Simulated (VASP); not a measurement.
# B48N47 (a cell with a defect) in VASP: notebook, part 2 of 2

VASP 6.6.1.

## 3. Single point, PBEsol, collinear spin

INCAR

```
SYSTEM = B48N47
ALGO = Normal ; EDIFF = 1E-6
ENCUT = 520 ; GGA = PS
GGA_COMPAT = .FALSE. ; ISIF = 2
ISMEAR = -1 ; ISPIN = 2
ISYM = -1 ; LASPH = .TRUE.
LCHARG = .FALSE. ; LORBIT = 11
LREAL = Auto ; LWAVE = .FALSE.
MAGMOM = 0 0 0 0 0 0 0 0 0 0 0 0.25 0 0.25 0 0 0 0 0 0.25 0 0 0 0 0 0 0 0 0 0 0 0 0 0 0 0 0 0 0 0 0.25 0 0 0 0 0 0 0 0 0 0 0 0 0 0 0 0 0 0 0 0 0 0 0 0 0 0 0 0 0 0 0 0 0 0 0 0 0 0 0 0 0 0 0 0 0 0 0 0 0 0 0 0 0 0 ; NBANDS = 246
NELECT = 377.0 ; NELM = 200
PREC = Accurate ; SIGMA = 0.05
```

KPOINTS

```
explicit points
1
Reciprocal
  0.25000000   0.25000000   0.25000000 1
```

POSCAR

```
B48N47
1.0
    7.6229900000      0.0000000000      0.0000000000
    0.0000000000      8.8022710000      0.0000000000
    0.0000000000      0.0000000000      8.4065820000
B N
48 47
Direct
    0.0001170000      0.1665220000      0.0010140000
    0.0001350000      0.1671830000      0.5016860000
    0.3333570000      0.1660720000      0.0006780000
    0.3330490000      0.1634440000      0.5020910000
    0.1663740000      0.4163240000      0.0004230000
    0.1662440000      0.4162510000      0.5023210000
    0.0001190000      0.6673350000      0.0002270000
    0.9998630000      0.6687920000      0.5022090000
    0.6668540000      0.1660660000      0.0006850000
    0.6671150000      0.1635230000      0.5020510000
    0.5001280000      0.4153910000      0.9952910000
    0.5001720000      0.3918910000      0.5089210000
    0.3323170000      0.6673490000      0.9951740000
    0.3098680000      0.6788230000      0.5085870000
    0.1663410000      0.9171010000      0.0005510000
    0.1644470000      0.9187220000      0.5019940000
    0.8338420000      0.4163140000      0.0004260000
    0.8339590000      0.4161180000      0.5022540000
    0.6679170000      0.6673860000      0.9952270000
    0.6901640000      0.6786440000      0.5086280000
    0.5000990000      0.9170590000      0.0003250000
    0.5000580000      0.9166400000      0.5022010000
    0.8338750000      0.9171180000      0.0005700000
    0.8356670000      0.9188420000      0.5020510000
    0.1666700000      0.0835210000      0.2501810000
    0.1661080000      0.0835710000      0.7516560000
    0.0000850000      0.3327880000      0.2506240000
    0.0000480000      0.3324530000      0.7514560000
    0.5000360000      0.0836970000      0.2503200000
    0.5000330000      0.0837660000      0.7516430000
    0.3325750000      0.3332520000      0.2493080000
    0.3310470000      0.3321570000      0.7512860000
    0.1662570000      0.5825930000      0.2490350000
    0.1651210000      0.5818060000      0.7512330000
    0.9999950000      0.8336430000      0.2498990000
    0.0000010000      0.8337500000      0.7517320000
    0.8333930000      0.0835530000      0.2502020000
    0.8339230000      0.0835830000      0.7516670000
    0.6675440000      0.3331880000      0.2493390000
    0.6690390000      0.3321400000      0.7512860000
    0.5000760000      0.5833500000      0.2187210000
    0.5000530000      0.5832120000      0.7456260000
    0.3337260000      0.8341490000      0.2492530000
    0.3335350000      0.8357070000      0.7512650000
    0.8338490000      0.5825170000      0.2489910000
    0.8349110000      0.5817750000      0.7512830000
    0.6663590000      0.8341410000      0.2492120000
    0.6665520000      0.8357190000      0.7512810000
    0.0001120000      0.1665840000      0.1882460000
    0.0000880000      0.1667300000      0.6881990000
    0.3336490000      0.1671550000      0.1880540000
    0.3331260000      0.1663510000      0.6880060000
    0.1668250000      0.4167330000      0.1881320000
    0.1665670000      0.4164420000      0.6880110000
    0.0001200000      0.6665020000      0.1878020000
    0.0000270000      0.6664680000      0.6876850000
    0.6665400000      0.1671400000      0.1880550000
    0.6670490000      0.1663410000      0.6880350000
    0.5001300000      0.4174160000      0.1878270000
    0.5001430000      0.4152360000      0.6853290000
    0.3340150000      0.6663340000      0.1878300000
    0.3322570000      0.6672780000      0.6851710000
    0.1671040000      0.9163450000      0.1879450000
    0.1665020000      0.9169760000      0.6879180000
    0.8334130000      0.4166700000      0.1881190000
    0.8336580000      0.4164220000      0.6880100000
    0.6661890000      0.6664010000      0.1876460000
    0.6679640000      0.6672190000      0.6852610000
    0.5000940000      0.9167020000      0.1879950000
    0.5000740000      0.9169630000      0.6879910000
    0.8330720000      0.9163790000      0.1879530000
    0.8336300000      0.9169870000      0.6879500000
    0.1668350000      0.0835290000      0.4378900000
    0.1666700000      0.0833420000      0.9381630000
    0.0001480000      0.3339950000      0.4382320000
    0.0000550000      0.3333810000      0.9380650000
    0.5000090000      0.0824060000      0.4382460000
    0.5000270000      0.0832200000      0.9380320000
    0.3343070000      0.3353500000      0.4371940000
    0.3332150000      0.3331920000      0.9373320000
    0.1685940000      0.5833410000      0.4371880000
    0.1665510000      0.5832760000      0.9372350000
    0.9999350000      0.8337080000      0.4381460000
    0.0000310000      0.8333890000      0.9379470000
    0.8332180000      0.0836800000      0.4378940000
    0.8334040000      0.0833530000      0.9381760000
    0.6658560000      0.3350860000      0.4372130000
    0.6668840000      0.3331850000      0.9373430000
    0.5000600000      0.5833090000      0.9330010000
    0.3348310000      0.8316800000      0.4372180000
    0.3333510000      0.8334740000      0.9372470000
    0.8312880000      0.5829450000      0.4371000000
    0.8335180000      0.5832670000      0.9372500000
    0.6652100000      0.8316720000      0.4371980000
    0.6667270000      0.8335010000      0.9372410000
```

Potentials or basis: VASP PAW PBE potentials, release 64 (B, N).

Started as:

```console
$ cat potpaw_PBE.64/B/POTCAR potpaw_PBE.64/N/POTCAR > POTCAR
$ mpirun -np 1 vasp_std > vasp.out
```

Wall time 14 min (1 thread of AMD EPYC 7R43 (Zen 3), shared host); peak memory 0.81 GiB.

The run converged. Its results:

| Quantity | Value |
| --- | --- |
| Free energy | -881.4492 eV |
| Largest force | 0.034 eV/Å |
| Net moment | 1.00 μB per cell |
| Site moments | B +0.00, +0.01, +0.07, +0.08, -0.00, +0.06 (each value once); N +0.00, -0.00, +0.01 (each value once) μB |
| Valence electrons inside the program's atomic spheres | B 2.03, 2.02, 2.01, 2.04, 2.05, 1.99 (each value once); N 3.96, 3.97, 3.95 (each value once) |

Forces in eV/Å, atoms in the order of the input:
```
B    0.000  0.002  0.007
B    0.000  0.001 -0.003
B    0.000  0.003  0.008
B   -0.001  0.012 -0.004
B    0.002 -0.004  0.006
B    0.001  0.000 -0.005
B   -0.001 -0.002  0.007
B   -0.002 -0.009 -0.006
B   -0.001  0.003  0.007
B    0.001  0.012 -0.003
B    0.002  0.001  0.021
B    0.002  0.029 -0.004
B    0.004  0.000  0.019
B    0.030 -0.014 -0.004
B    0.002 -0.001  0.007
B    0.008 -0.006 -0.005
B   -0.002 -0.003  0.005
B   -0.001  0.000 -0.006
B   -0.003 -0.002  0.017
B   -0.025 -0.018 -0.011
B    0.000 -0.003  0.006
B    0.000 -0.002 -0.005
B   -0.002 -0.002  0.006
B   -0.009 -0.005 -0.004
B    0.001  0.004  0.007
B    0.000  0.002 -0.003
B    0.001  0.001  0.008
B    0.000  0.003 -0.001
B   -0.001  0.004  0.006
B    0.000  0.003 -0.003
B    0.005  0.000  0.008
B    0.005  0.004 -0.001
B    0.003  0.004  0.008
B    0.003  0.004 -0.002
B    0.001  0.001  0.007
B    0.001 -0.001 -0.006
B    0.000  0.004  0.006
B    0.000  0.003 -0.004
B   -0.004  0.001  0.008
B   -0.005  0.002 -0.001
B   -0.003  0.000  0.018
B   -0.002  0.000 -0.012
B   -0.003 -0.005  0.006
B   -0.001 -0.006 -0.002
B   -0.002  0.002  0.009
B   -0.004  0.003 -0.002
B    0.000 -0.004  0.007
B   -0.002 -0.007 -0.002
N    0.000 -0.001 -0.005
N    0.000 -0.002  0.000
N   -0.001 -0.004 -0.005
N    0.000 -0.001  0.001
N   -0.002 -0.002 -0.006
N   -0.001 -0.001  0.001
N   -0.001  0.002 -0.008
N    0.000  0.003  0.003
N    0.001 -0.003 -0.005
N    0.001 -0.001  0.001
N    0.000 -0.013 -0.009
N    0.000  0.003  0.015
N   -0.011  0.007 -0.010
N    0.003 -0.002  0.015
N   -0.001  0.002 -0.005
N   -0.001  0.000  0.002
N    0.001  0.000 -0.005
N    0.001  0.000  0.001
N    0.012  0.007 -0.007
N   -0.003 -0.001  0.015
N    0.000  0.002 -0.005
N    0.001  0.001  0.000
N    0.002  0.001 -0.005
N    0.002  0.000  0.000
N   -0.002  0.001 -0.005
N    0.000 -0.001 -0.002
N    0.000 -0.005 -0.004
N    0.000 -0.003 -0.002
N    0.000  0.001 -0.005
N    0.000  0.001 -0.003
N   -0.011 -0.008 -0.007
N   -0.002 -0.001  0.000
N   -0.008 -0.009 -0.011
N   -0.002 -0.001 -0.001
N   -0.001  0.001 -0.006
N    0.000  0.000 -0.003
N    0.003  0.001 -0.005
N    0.000 -0.001 -0.003
N    0.010 -0.009 -0.007
N    0.001 -0.002  0.000
N    0.000  0.001  0.000
N   -0.002  0.013 -0.008
N   -0.001  0.002  0.000
N    0.011 -0.006 -0.009
N    0.003 -0.001 -0.001
N    0.002  0.014 -0.008
N    0.000  0.002 -0.001
```

Levels at points of the mesh, in eV from the Fermi level:
Spin up:
```tsv
k point	band 185	band 186	band 187	band 188	band 189	band 190	band 191	band 192	band 193	band 194
(0.25, 0.25, 0.25)	-1.87	-1.83	-1.45	-1.14	-0.40	2.95	3.08	3.25	5.33	5.39
```
Spin down:
```tsv
k point	band 185	band 186	band 187	band 188	band 189	band 190	band 191	band 192
(0.25, 0.25, 0.25)	-1.86	-1.82	-1.44	-1.13	0.40	3.43	3.55	3.74
```

Caveat: the cell carries a net charge on a neutralising background, which shifts energy and pressure; the cell is charged against a uniform background, so pressure and absolute levels hang on convention; the PAW data sets were made with another functional, which shifts forces and pressure a little.

## 4. Single point, PBEsol, collinear spin

INCAR

```
SYSTEM = B48N47
  PREC = Accurate
  ENCUT = 520
  EDIFF = 1E-6
  ISMEAR = -1
  SIGMA = 0.05
  LREAL = Auto
  LASPH = .TRUE.
  NELM = 200
  ALGO = Normal
  ISIF = 2
  LWAVE = .FALSE.
  LCHARG = .TRUE.
  ISPIN = 2
  MAGMOM = 0 0 0 0 0 0 0 0 0 0 0 0.25 0 0.25 0 0 0 0 0 0.25 0 0 0 0 0 0 0 0 0 0 0 0 0 0 0 0 0 0 0 0 0.25 0 0 0 0 0 0 0 0 0 0 0 0 0 0 0 0 0 0 0 0 0 0 0 0 0 0 0 0 0 0 0 0 0 0 0 0 0 0 0 0 0 0 0 0 0 0 0 0 0 0 0 0 0 0
  LORBIT = 11
  GGA = PS
  LELF = .TRUE.
  LVHAR = .TRUE.
  ISYM = -1
  NBANDS = 246
  GGA_COMPAT = .FALSE.
```

KPOINTS is that of step 3.

POSCAR

```
B48N47
1.0
    7.6229900000      0.0000000000      0.0000000000
    0.0000000000      8.8022710000      0.0000000000
    0.0000000000      0.0000000000      8.4065820000
B N
48 47
Direct
    0.0003070000      0.1667340000      0.0005170000
    0.9994960000      0.1660020000      0.5004540000
    0.3336660000      0.1669480000      0.0010540000
    0.3330640000      0.1662730000      0.5008910000
    0.1668430000      0.4167290000      0.0012060000
    0.1648650000      0.4160360000      0.5010790000
    0.0009210000      0.6667730000      0.9998960000
    0.9989510000      0.6668350000      0.5002090000
    0.6668980000      0.1670600000      0.0007970000
    0.6646490000      0.1680100000      0.5007260000
    0.5006700000      0.4173000000      0.0007610000
    0.4920870000      0.4179380000      0.5080210000
    0.3345860000      0.6667740000      0.0006120000
    0.3300870000      0.6605020000      0.5081400000
    0.1674230000      0.9166910000      0.0007700000
    0.1674900000      0.9144990000      0.5006320000
    0.8336650000      0.4168010000      0.0000220000
    0.8313020000      0.4167800000      0.4999020000
    0.6691820000      0.6677890000      0.9972210000
    0.6641590000      0.6652060000      0.4924060000
    0.5005600000      0.9169100000      0.9999380000
    0.4997680000      0.9151840000      0.4999570000
    0.8338910000      0.9170380000      0.9993470000
    0.8329710000      0.9163420000      0.4998880000
    0.1675790000      0.0833560000      0.2506000000
    0.1662940000      0.0828820000      0.7505500000
    0.0003890000      0.3336280000      0.2504920000
    0.9992520000      0.3329690000      0.7505350000
    0.5004860000      0.0837550000      0.2503960000
    0.4995780000      0.0831770000      0.7504490000
    0.3345940000      0.3352010000      0.2513530000
    0.3320060000      0.3327900000      0.7519500000
    0.1697180000      0.5834560000      0.2510120000
    0.1652640000      0.5826410000      0.7515920000
    0.0010900000      0.8335720000      0.2497800000
    0.9995550000      0.8329500000      0.7499910000
    0.8336010000      0.0841730000      0.2501490000
    0.8327850000      0.0831460000      0.7500580000
    0.6661230000      0.3354270000      0.2515090000
    0.6660920000      0.3330590000      0.7510710000
    0.5099700000      0.5880120000      0.2437880000
    0.4989520000      0.5828770000      0.7509080000
    0.3354890000      0.8319140000      0.2514230000
    0.3328450000      0.8330980000      0.7510670000
    0.8354560000      0.5839460000      0.2481940000
    0.8320650000      0.5827210000      0.7481030000
    0.6683260000      0.8341250000      0.2481090000
    0.6656480000      0.8327800000      0.7479380000
    0.0007340000      0.1669670000      0.1877360000
    0.9995610000      0.1661900000      0.6875770000
    0.3342410000      0.1676550000      0.1881930000
    0.3327200000      0.1663600000      0.6879850000
    0.1676270000      0.4170950000      0.1882310000
    0.1655330000      0.4161260000      0.6883120000
    0.0027450000      0.6668770000      0.1871830000
    0.9989390000      0.6663030000      0.6868300000
    0.6669970000      0.1677800000      0.1881950000
    0.6659880000      0.1667290000      0.6876060000
    0.5017280000      0.4192690000      0.1892710000
    0.4982950000      0.4156620000      0.6902740000
    0.3373190000      0.6665590000      0.1892600000
    0.3313350000      0.6659730000      0.6902480000
    0.1682910000      0.9165440000      0.1881330000
    0.1664940000      0.9160560000      0.6875350000
    0.8341880000      0.4172200000      0.1871420000
    0.8324720000      0.4162470000      0.6871070000
    0.6720000000      0.6690770000      0.1822750000
    0.6636410000      0.6651340000      0.6829540000
    0.5011770000      0.9170530000      0.1871550000
    0.4994490000      0.9163520000      0.6870300000
    0.8346120000      0.9177160000      0.1867700000
    0.8328100000      0.9162450000      0.6865520000
    0.1671170000      0.0821020000      0.4377580000
    0.1669050000      0.0833270000      0.9379040000
    0.9985720000      0.3327540000      0.4376910000
    0.0000790000      0.3332780000      0.9377380000
    0.4993370000      0.0831030000      0.4376750000
    0.5001170000      0.0836000000      0.9376820000
    0.3319980000      0.3347990000      0.4386000000
    0.3333000000      0.3335040000      0.9387480000
    0.1671770000      0.5820720000      0.4383460000
    0.1671330000      0.5832440000      0.9383030000
    0.0001120000      0.8329680000      0.4371360000
    0.0005200000      0.8334210000      0.9371890000
    0.8321440000      0.0839510000      0.4373990000
    0.8334510000      0.0835820000      0.9373210000
    0.6623190000      0.3380600000      0.4384610000
    0.6668950000      0.3334750000      0.9380300000
    0.5010400000      0.5837680000      0.9372060000
    0.3363160000      0.8278950000      0.4384460000
    0.3338150000      0.8335180000      0.9380050000
    0.8313950000      0.5826580000      0.4352400000
    0.8341380000      0.5833290000      0.9354250000
    0.6655090000      0.8317780000      0.4352800000
    0.6671460000      0.8338120000      0.9352150000
```

Started as:

```console
$ cat potpaw_PBE.64/B/POTCAR potpaw_PBE.64/N/POTCAR > POTCAR
$ mpirun -np 1 vasp_std > vasp.out
```

Run time: 15 min. Hardware: 1 thread of AMD EPYC 7R43 (Zen 3), shared host; peak memory 0.82 GiB.

Results (log left out):

```yaml
Free_energy: -862.4606 eV
Pressure: -0.2 GPa
Largest_force: 0.041 eV/Å
Band_gap_on_the_k_mesh: 0.82 eV
Net_moment: 1.00 μB per cell
Site_moments: B +0.00, +0.01, -0.00, +0.10, +0.23 (each value once); N +0.00, -0.00, +0.01 (each value once) μB
Valence_electrons_inside_the_program's_atomic_spheres: B 2.04, 2.03, 2.05, 2.02, 1.92, 2.07, 1.87, 1.97 (each value once); N 3.97, 3.96, 3.98, 3.99, 3.94 (each value once)
```

Forces on the atoms (eV/Å):
```
B   -0.003 -0.003 -0.001
B    0.000  0.000 -0.001
B   -0.003 -0.004  0.002
B   -0.001  0.007 -0.005
B   -0.002 -0.002  0.001
B    0.001 -0.004 -0.003
B   -0.004 -0.003  0.001
B    0.007  0.001  0.002
B   -0.001 -0.002  0.005
B    0.002  0.006  0.000
B   -0.002  0.001  0.006
B   -0.002  0.015 -0.021
B    0.001  0.004  0.008
B    0.021 -0.012 -0.020
B    0.000 -0.001  0.001
B    0.008 -0.002  0.000
B    0.002  0.000  0.005
B    0.002  0.000  0.002
B   -0.003 -0.001  0.001
B   -0.008 -0.004  0.001
B    0.000 -0.004  0.007
B    0.000  0.001  0.005
B    0.004 -0.004  0.007
B    0.002  0.004  0.000
B    0.000  0.008  0.000
B   -0.002  0.003  0.000
B   -0.001  0.000  0.000
B   -0.002  0.000  0.000
B    0.000  0.002  0.002
B   -0.003 -0.002  0.005
B    0.005  0.000  0.000
B   -0.008 -0.004  0.004
B    0.003  0.000  0.004
B   -0.007 -0.005 -0.001
B    0.003 -0.002  0.002
B   -0.002 -0.002  0.004
B    0.001  0.007  0.002
B   -0.002  0.002  0.004
B   -0.004  0.003  0.002
B    0.001 -0.002  0.002
B   -0.014 -0.003  0.038
B    0.001  0.000  0.002
B   -0.002  0.000  0.008
B   -0.001  0.005  0.003
B    0.006 -0.005  0.006
B    0.001 -0.001  0.007
B    0.001  0.003  0.006
B    0.000 -0.001  0.010
N    0.003  0.005 -0.001
N    0.001 -0.002  0.003
N   -0.001  0.003 -0.001
N    0.003 -0.001 -0.002
N   -0.002 -0.003 -0.002
N    0.009  0.010  0.005
N   -0.001  0.004 -0.003
N    0.000  0.004  0.004
N    0.001  0.003 -0.003
N    0.005 -0.004 -0.006
N    0.000 -0.007  0.000
N    0.001  0.009  0.004
N   -0.008  0.001 -0.006
N    0.011  0.001 -0.002
N    0.002 -0.002  0.000
N   -0.005 -0.003  0.003
N    0.003  0.002  0.000
N   -0.002  0.004 -0.002
N    0.011 -0.002 -0.001
N   -0.004  0.001 -0.013
N    0.001  0.002 -0.008
N    0.006  0.001 -0.005
N   -0.001 -0.002 -0.001
N    0.002 -0.005 -0.006
N   -0.002 -0.002  0.002
N    0.002 -0.002 -0.002
N   -0.007  0.006 -0.005
N    0.003  0.003 -0.001
N    0.000 -0.007  0.002
N    0.005  0.002 -0.003
N   -0.002 -0.016 -0.005
N    0.002  0.007 -0.002
N   -0.002 -0.003 -0.007
N   -0.003 -0.003 -0.001
N   -0.007  0.001 -0.005
N    0.002  0.002 -0.005
N   -0.005 -0.003  0.001
N   -0.001  0.002 -0.006
N    0.000 -0.007 -0.010
N   -0.001 -0.002  0.000
N    0.004  0.003 -0.002
N   -0.006  0.003 -0.006
N   -0.003 -0.002 -0.001
N   -0.009 -0.001 -0.003
N    0.002  0.004 -0.004
N    0.002  0.000 -0.002
N   -0.002 -0.002 -0.006
```

Stress tensor (GPa, compression positive):
```
-0.55  1.07 -1.62
 1.07 -1.48 -0.92
-1.62 -0.92  1.34
```

Levels at points of the mesh, in eV from the valence-band top:
Spin up:
```csv
k point,band 187,band 188,band 189,band 190,band 191,band 192,band 193,band 194
"(0.25, 0.25, 0.25)",-4.23,-4.00,-3.89,0.00,1.02,1.10,2.56,2.58
```
Spin down:
| k point | band 185 | band 186 | band 187 | band 188 | band 189 | band 190 | band 191 | band 192 | band 193 | band 194 |
| --- | --- | --- | --- | --- | --- | --- | --- | --- | --- | --- |
| (0.25, 0.25, 0.25) | -4.67 | -4.57 | -4.21 | -3.91 | -3.66 | 0.82 | 1.33 | 1.39 | 2.60 | 2.62 |

Caveat: the PAW data sets were made with another functional, which shifts forces and pressure a little.
